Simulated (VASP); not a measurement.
Runs of VASP 6.6.1 on BN. The structure is that of space group F-43m (No. 216), or close to it. The cells are those of the table. 

| task | cell | k mesh | smearing | gap on the mesh (eV) | pressure (GPa) |
| --- | --- | --- | --- | --- | --- |
| single point | a = 2.556 Å, angles 60.0°, 2 atoms | 8 × 8 × 8 | gaussian 0.1 eV | (a) | -10.3 |
| single point | a = 2.532 Å, angles 60.0°, 2 atoms | 12 × 12 × 12 | gaussian 0.01 eV | 4.38 | 0.8 |
| relaxation of cell and atoms | relaxed from a = 2.556 Å, angles 60.0°, 2 atoms | 10 × 10 × 10 | gaussian 0.1 eV | 4.38 | -0.1 |
| single point | a = 2.532 Å, angles 60.0°, 2 atoms | 10 × 10 × 10 | gaussian 0.1 eV | 4.38 | 0.6 |

Alike in all rows: level LDA; potentials or basis VASP PAW LDA potentials, release 64 (B, N); no spin polarisation; cutoff (eV) 600.

Question: Estimate the missing entries.

Answer: (a) 4.34.

Caveats: the cell stands under tension (at least some runs).

A k mesh can miss the band edges.

Timing: 4 timed runs behind this (inputs of 2 atoms) needed 2.9 to 11 s of wall time each, on one MPI rank of various AMD EPYC and Intel Xeon processors. The hosts were shared with other jobs, which can slow a run.
